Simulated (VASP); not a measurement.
# BN (F-43m) in VASP: a series of runs

The runs below take BN through single point, relaxation of cell and atoms, with r2SCAN.

Program: VASP 6.6.1. These are calculated values, not measurements. Logs are shortened: lines on timing, memory, paths and dates and some standing lists are left out, and cuts for length are marked.

## 1. The cell of the first run

It takes space group F-43m (No. 216, cubic). Conventional cell: a = 3.536 Å, b = 3.536 Å, c = 3.536 Å, α = 90.00°, β = 90.00°, γ = 90.00°. Within 2.0 Å of B (site symmetry -43m) lie 4 N at 1.53 Å. Within 2.0 Å of N (site symmetry -43m) lie 4 B at 1.53 Å.

## 2. Single point, r2SCAN (5.53 Å³/atom)

POSCAR

```
BN
1.0
    0.0000000000      1.7680208463      1.7680208463
    1.7680208463      0.0000000000      1.7680208463
    1.7680208463      1.7680208463      0.0000000000
B N
1 1
Direct
    0.0000000000      0.0000000000      0.0000000000
    0.2500000000      0.2500000000      0.2500000000
```

INCAR.step1

```
SYSTEM = BN
ALGO = Normal
EDIFF = 1E-5
ENCUT = 660
GGA = PE
GGA_COMPAT = .False.
ISMEAR = 0
LASPH = .True.
LCHARG = .False.
LREAL = .False.
LWAVE = .True.
NBANDS = 11
NELM = 120
PREC = Accurate
SIGMA = 0.02
```

INCAR.step2

```
SYSTEM = BN
ALGO = Normal
EDIFF = 1E-6
ENCUT = 660
GGA_COMPAT = .False.
ISIF = 2
ISMEAR = 0
ISTART = 1
LASPH = .True.
LCHARG = .True.
LELF = .True.
LMIXTAU = .True.
LREAL = .False.
LVHAR = .True.
LWAVE = .False.
METAGGA = R2SCAN
NBANDS = 11
NELM = 120
PREC = Accurate
SIGMA = 0.02
```

KPOINTS

```
k-points
0
Gamma
  12 12 12
  0 0 0
```

Potentials or basis: VASP PAW PBE potentials, release 64 (B, N).

Launch:

```console
$ cat potpaw_PBE.64/B/POTCAR potpaw_PBE.64/N/POTCAR > POTCAR
$ cp INCAR.step1 INCAR
$ mpirun -np 1 vasp_std > vasp.out
$ cp INCAR.step2 INCAR
$ mpirun -np 1 vasp_std > vasp.out
```

OUTCAR:

```text
SYSTEM = BN
   EDIFF = 1E-6
   ENCUT = 660
   ISIF = 2
   ISMEAR = 0
   ISTART = 1
   LASPH = .True.
   LREAL = .False.
   METAGGA = R2SCAN
   NELM = 120
   PREC = Accurate

 ion  position               nearest neighbor table
   1  0.000  0.000  0.000-   2 1.53   2 1.53   2 1.53   2 1.53
   2  0.250  0.250  0.250-   1 1.53   1 1.53   1 1.53   1 1.53

  LATTYP: Found a face centered cubic cell.
 ALAT       =     3.5360416926

  Lattice vectors:

 A1 = (   0.0000000000,   1.7680208463,   1.7680208463)
 A2 = (   1.7680208463,   0.0000000000,   1.7680208463)
 A3 = (   1.7680208463,   1.7680208463,   0.0000000000)

Analysis of symmetry for initial positions (statically):
=====================================================================
 Subroutine PRICEL returns:
 Original cell was already a primitive cell.

 Routine SETGRP: Setting up the symmetry group for a
 face centered cubic supercell.

 Subroutine GETGRP returns: Found 24 space group operations
 (whereof 24 operations were pure point group operations)
 out of a pool of 48 trial point group operations.

The static configuration has the point symmetry T_d .

Analysis of symmetry for dynamics (positions and initial velocities):
=====================================================================
 Subroutine PRICEL returns:
 Original cell was already a primitive cell.

 Routine SETGRP: Setting up the symmetry group for a
 face centered cubic supercell.

 Subroutine GETGRP returns: Found 24 space group operations
 (whereof 24 operations were pure point group operations)
 out of a pool of 48 trial point group operations.

The dynamic configuration has the point symmetry T_d .

 Subroutine INISYM returns: Found 24 space group operations
 (whereof 24 operations are pure point group operations),
 and found     1 'primitive' translations

----------------------------------------------------------------------------------------

                                     Primitive cell

  volume of cell :      11.0533

  direct lattice vectors                    reciprocal lattice vectors
     0.000000000  1.768020846  1.768020846    -0.282802095  0.282802095  0.282802095
     1.768020846  0.000000000  1.768020846     0.282802095 -0.282802095  0.282802095
     1.768020846  1.768020846  0.000000000     0.282802095  0.282802095 -0.282802095

  length of vectors
     2.500359059  2.500359059  2.500359059     0.489827598  0.489827598  0.489827598

  position of ions in fractional coordinates (direct lattice)
     0.000000000  0.000000000  0.000000000
     0.250000000  0.250000000  0.250000000

  ion indices of the primitive-cell ions
   primitive index   ion index
                 1           1
                 2           2

----------------------------------------------------------------------------------------

 KPOINTS: k-points

Automatic generation of k-mesh.
 Grid dimensions read from file:
 generate k-points for:   12   12   12

 Generating k-lattice:

  Cartesian coordinates                     Fractional coordinates (reciprocal lattice)
    -0.023566841  0.023566841  0.023566841     0.083333333  0.000000000  0.000000000
     0.023566841 -0.023566841  0.023566841     0.000000000  0.083333333  0.000000000
     0.023566841  0.023566841 -0.023566841     0.000000000  0.000000000  0.083333333

  Length of vectors
     0.040818966  0.040818966  0.040818966

  Shift w.r.t. Gamma in fractional coordinates (k-lattice)
     0.000000000  0.000000000  0.000000000

 Subroutine IBZKPT returns following result:
 ===========================================

 Found     72 irreducible k-points:

 Following reciprocal coordinates:
            Coordinates               Weight
  0.000000  0.000000  0.000000      1.000000
  0.083333  0.000000  0.000000      8.000000
  0.166667  0.000000  0.000000      8.000000
  0.250000  0.000000  0.000000      8.000000
  0.333333  0.000000  0.000000      8.000000
  0.416667  0.000000  0.000000      8.000000
[... 16 lines left out ...]
  0.500000  0.166667  0.000000     24.000000
 -0.416667  0.166667  0.000000     24.000000
 [... further k-points ...]
   k-points           NKPTS =     72   k-points in BZ     NKDIM =     72   number of bands    NBANDS=     11
   number of dos      NEDOS =    301   number of ions     NIONS =      2
   total plane-waves  NPLWV =  13824
   dimension x,y,z NGX =    24 NGY =   24 NGZ =   24
   dimension x,y,z NGXF=    48 NGYF=   48 NGZF=   48
   ions per type =               1   1
   NGX,Y,Z   is equivalent  to a cutoff of  15.96, 15.96, 15.96 a.u.
   NGXF,Y,Z  is equivalent  to a cutoff of  31.91, 31.91, 31.91 a.u.
 SYSTEM =  BN
   PREC   = accura    normal or accurate (medium, high low for compatibility)
   ISTART =      1    job   : 0-new  1-cont  2-samecut
   ICHARG =      0    charge: 1-file 2-atom 10-const
   ISPIN  =      1    spin polarized calculation?
   LNONCOLLINEAR =      F non collinear calculations
   LSORBIT =      F    spin-orbit coupling
   LASPH  =      T    aspherical Exc in radial PAW
   ENCUT  =  660.0 eV  48.51 Ry    6.96 a.u.   5.24  5.24  5.24*2*pi/ulx,y,z
   NELM   =    120;   NELMIN=  2; NELMDL=  0     # of ELM steps
   EDIFF  = 0.1E-05   stopping-criterion for ELM
   LREAL  =      F    real-space projection
   EDIFFG = 0.1E-04   stopping-criterion for IOM
   NSW    =      0    number of steps for IOM
   IBRION =     -1    ionic relax: 0-MD 1-quasi-New 2-CG
   NFREE  =      0    steps in history (QN), initial steepest desc. (CG)
   ISIF   =      2    stress and relaxation
   ISYM   =      2    0-nonsym 1-usesym 2-fastsym
   POTIM  = 0.5000    time-step for ionic-motion
   TEBEG  =    0.0;   TEEND  =   0.0 temperature during run
   PSTRESS=    0.0 pullay stress
   NELECT =       8.0000    total number of electrons
   NUPDOWN=      -1.0000    fix difference up-down
   EMIN   =  10.00;   EMAX   =-10.00  energy-range for DOS
   EFERMI =   0.00;   METHOD = LEGACY
   ISMEAR =     0;   SIGMA  =   0.02  broadening in eV -4-tet -1-fermi 0-gaus
   EFERMI_NEDOS =   21; number of points for ismear=-14 and -15
   IALGO  =     38    algorithm
   IMIX   =      4    mixing-type and parameters
     AMIX     =   0.40;   BMIX     =  1.00
     AMIX_MAG =   1.60;   BMIX_MAG =  1.00
  volume/ion in A,a.u.               =       5.53        37.30
  Fermi-wavevector in a.u.,A,eV,Ry     =   1.469854  2.777621 29.394978  2.160470
  Thomas-Fermi vector in A             =   2.585181
   LORBIT       =      0    0 simple, 1 ext, 2 COOP (PROOUT), +10 PAW based schemes
   METAGGA = R2SCAN    functional components
   LHFCALC =     F    Hartree Fock is set to
   AEXX    =    0.0000 exact exchange contribution
   IVDW    =     0    specifies the selected vdW correction
   LEPSILON=     F    determine dielectric tensor
   LRPA    =     F    only Hartree local field effects (RPA)
 non-spin polarized calculation
 Gauss-broadening in eV      SIGMA  =   0.02
  energy-cutoff  :      660.00
  volume of cell :       11.05
 maximum number of plane-waves:       444
 NGX is ok and might be reduce to    24

 number of electron       8.0000000 magnetization

 Free energy of the ion-electron system (eV)
  ---------------------------------------------------
  ext. energy  EPLUGINS =         0.00000000
  ---------------------------------------------------
  free energy    TOTEN  =       -19.11098838 eV

  energy without entropy =      -19.11098838  energy(sigma->0) =      -19.11098838

 E-fermi :   8.3394     XC(G=0): -14.0014

 val. band max:        8.0791663615   @ k =   0.0000   0.0000   0.0000
 cond. band min:      13.1340888207   @ k =   0.5000   0.5000   0.0000
 fundamental gap:      5.0549224592
 Fermi energy:         8.3394410771

 k-point     1 :       0.0000    0.0000    0.0000
  band No.  band energies     occupation
      1     -14.0018      2.00000
      2       8.0792      2.00000
      3       8.0792      2.00000
      4       8.0792      2.00000
      5      17.9307      0.00000
      6      17.9307      0.00000
      7      17.9307      0.00000
      8      20.3054      0.00000
      9      35.5448      0.00000
     10      37.6528      0.00000
     11      37.6528      0.00000

 k-point     2 :       0.0833    0.0000    0.0000
  band No.  band energies     occupation
      1     -13.8173      2.00000
      2       7.0834      2.00000
      3       7.8787      2.00000
      4       7.8787      2.00000
      5      18.2401      0.00000
      6      18.2401      0.00000
      7      18.2459      0.00000
      8      20.8472      0.00000
      9      35.1662      0.00000
     10      35.4301      0.00000
     11      35.4301      0.00000

 k-point     3 :       0.1667    0.0000    0.0000
  band No.  band energies     occupation
      1     -13.2707      2.00000
      2       4.7855      2.00000
      3       7.3915      2.00000
      4       7.3915      2.00000
      5      18.7305      0.00000
      6      18.9541      0.00000
      7      18.9541      0.00000
      8      22.1866      0.00000
      9      33.7507      0.00000
     10      33.7507      0.00000
     11      34.3774      0.00000

 k-point     4 :       0.2500    0.0000    0.0000
  band No.  band energies     occupation
      1     -12.3868      2.00000
      2       2.0820      2.00000
      3       6.8296      2.00000
      4       6.8296      2.00000
      5      19.1471      0.00000
      6      19.6154      0.00000
      7      19.6154      0.00000
      8      23.5613      0.00000
      9      33.3677      0.00000
     10      33.3677      0.00000
     11      33.7805      0.00000

 k-point     5 :       0.3333    0.0000    0.0000
  band No.  band energies     occupation
      1     -11.2330      2.00000
      2      -0.5390      2.00000
      3       6.3507      2.00000
      4       6.3507      2.00000
      5      19.4859      0.00000
      6      19.9195      0.00000
      7      19.9195      0.00000
      8      24.5237      0.00000
      9      33.6380      0.00000
     10      34.3647      0.00000
     11      34.3647      0.00000
[... 211 lines left out ...]
 k-point    21 :       0.3333    0.1667    0.0000
  band No.  band energies     occupation
      1     -11.4179      2.00000
      2       1.4239      2.00000
      3       4.9985      2.00000
      4       5.3549      2.00000
      5      17.1900      0.00000
      6      22.0604      0.00000
      7      22.3306      0.00000
      8      22.4163      0.00000
      9      29.5527      0.00000
     10      37.3645      0.00000
     11      38.3730      0.00000

 k-point    22 :       0.4167    0.1667    0.0000
  band No.  band energies     occupation
      1     -10.2492      2.00000
      2      -0.8767      2.00000
      3       4.6397      2.00000
      4       4.7968      2.00000
      5      17.5944      0.00000
      6      22.1354      0.00000
      7      22.4640      0.00000
      8      23.5205      0.00000
      9      30.6311      0.00000
     10      37.1306      0.00000
     11      38.9170      0.00000

 k-point    23 :       0.5000    0.1667    0.0000
  band No.  band energies     occupation
      1      -9.1832      2.00000
      2      -2.5911      2.00000
      3       3.9913      2.00000
      4       4.8799      2.00000
      5      17.9447      0.00000
      6      22.1110      0.00000
      7      22.1518      0.00000
      8      25.0493      0.00000
      9      31.0348      0.00000
     10      37.4203      0.00000
     11      38.1476      0.00000

 k-point    24 :      -0.4167    0.1667    0.0000
  band No.  band energies     occupation
      1      -8.9784      2.00000
      2      -2.8877      2.00000
      3       3.5445      2.00000
      4       5.2319      2.00000
      5      18.4290      0.00000
      6      21.7004      0.00000
      7      21.9762      0.00000
      8      25.8136      0.00000
      9      31.3342      0.00000
     10      35.5213      0.00000
     11      37.7509      0.00000

 [... further k-points ...]
[... 5 lines left out ...]
  --------------------------------------------------------------------------------------
  -------------------------------------------------------------------------------------
  Total        1.9699853      1.9699853      1.9699853      0.0000000      0.0000000      0.0000000
  in kB      285.5495201    285.5495201    285.5495201      0.0000000      0.0000000      0.0000000
  external PRESSURE =     285.5495201 kB  Pullay stress =       0.0000000 kB

 VOLUME and BASIS-vectors are now :
 -----------------------------------------------------------------------------
  energy-cutoff  :      660.00
  volume of cell :       11.05
      direct lattice vectors                 reciprocal lattice vectors
     0.000000000  1.768020846  1.768020846    -0.282802095  0.282802095  0.282802095
     1.768020846  0.000000000  1.768020846     0.282802095 -0.282802095  0.282802095
     1.768020846  1.768020846  0.000000000     0.282802095  0.282802095 -0.282802095

 POSITION                                       TOTAL-FORCE (eV/Angst)
 -----------------------------------------------------------------------------------
      0.00000      0.00000      0.00000        -0.000000     -0.000000     -0.000000
      0.88401      0.88401      0.88401         0.000000      0.000000      0.000000
 -----------------------------------------------------------------------------------
    total drift:                                0.000000      0.000000     -0.000000

  FREE ENERGIE OF THE ION-ELECTRON SYSTEM (eV)
  ---------------------------------------------------
  free  energy   TOTEN  =       -19.1109883780 eV

  energy  without entropy=      -19.1109883780  energy(sigma->0) =      -19.11098838
```

It took 47 s on 1 thread of Intel Xeon 8481C, shared host; peak memory 0.14 GiB.

What came out:

* Free energy: -19.1110 eV
* Pressure: 28.6 GPa
* Band gap on the k mesh: 5.05 eV (least direct gap 9.85 eV)

Caveat: the cell stands under pressure; the PAW data sets were made with another functional, which shifts forces and pressure a little. A k mesh can miss the band edges.

## 3. Relaxation of cell and atoms, r2SCAN

This run uses another cell than the first one, of 5.91 Å³/atom.

POSCAR

```
BN
1.0
    0.0000000000      1.8075000000      1.8075000000
    1.8075000000      0.0000000000      1.8075000000
    1.8075000000      1.8075000000      0.0000000000
B N
1 1
Direct
    0.0000000000      0.0000000000      0.0000000000
    0.2500000000      0.2500000000      0.2500000000
```

INCAR.step1

```
SYSTEM = BN
ALGO = Normal
EDIFF = 1E-5
EDIFFG = -0.005
ENCUT = 660
GGA = PE
GGA_COMPAT = .False.
IBRION = 2
ISIF = 3
ISMEAR = 0
LASPH = .True.
LCHARG = .False.
LREAL = .False.
LWAVE = .True.
NELM = 120
NELMIN = 4
NSW = 100
PREC = Accurate
SIGMA = 0.02
```

INCAR.step2

```
SYSTEM = BN
ALGO = Normal
EDIFF = 1E-7
EDIFFG = -0.002
ENCUT = 660
GGA_COMPAT = .False.
IBRION = 2
ISIF = 3
ISMEAR = 0
ISTART = 1
LASPH = .True.
LCHARG = .False.
LMIXTAU = .True.
LREAL = .False.
LWAVE = .False.
METAGGA = R2SCAN
NELM = 120
NELMIN = 4
NSW = 100
PREC = Accurate
SIGMA = 0.02
```

KPOINTS is that of step 2.

Potentials or basis: VASP PAW PBE potentials, release 64 (B, N).

Launch:

```console
$ cat potpaw_PBE.64/B/POTCAR potpaw_PBE.64/N/POTCAR > POTCAR
$ cp INCAR.step1 INCAR
$ mpirun -np 1 vasp_std > vasp.out
$ cp INCAR.step2 INCAR
$ mpirun -np 1 vasp_std > vasp.out
```

It took 76 s on 1 thread of Intel Xeon 8481C, shared host; peak memory 0.14 GiB.

Results (log left out):

```yaml
Free_energy: -19.1750 eV
Relaxed_volume: 5.90 Å³/atom
Relaxed_cell: a = 2.555 Å, b = 2.555 Å, c = 2.555 Å, α = 60.00°, β = 60.00°, γ = 60.00°
Space_group_after_relaxing_to_0.1_Å: F-43m (No. 216)
Energy_gained_by_relaxing: 0.0 meV/atom
Ionic_steps: 3
Pressure_after_relaxing: 0.0 GPa
Band_gap_on_the_k_mesh: 4.98 eV (least direct gap 9.53 eV)
```

Final structure:
```
CELL_PARAMETERS angstrom
0.00000 1.80665 1.80665
1.80665 0.00000 1.80665
1.80665 1.80665 0.00000
ATOMIC_POSITIONS crystal
B 0.00000 0.00000 0.00000
N 0.25000 0.25000 0.25000
```

Levels at points of the mesh, in eV from the valence-band top:
| k point | band 2 | band 3 | band 4 | band 5 | band 6 | band 7 |
| --- | --- | --- | --- | --- | --- | --- |
| (0.00, 0.00, 0.00) | 0.00 | 0.00 | 0.00 | 9.53 | 9.53 | 9.53 |
| (0.50, 0.00, 0.00) | -11.10 | -2.02 | -2.02 | 10.81 | 11.48 | 11.48 |
| (0.50, 0.50, 0.00) | -9.33 | -5.10 | -5.10 | 4.98 | 9.82 | 19.28 |

Caveat: the PAW data sets were made with another functional, which shifts forces and pressure a little. r2SCAN opens gaps a little over a GGA but as a rule still falls short of measured ones.

(Part 1 of 2 ends here.)
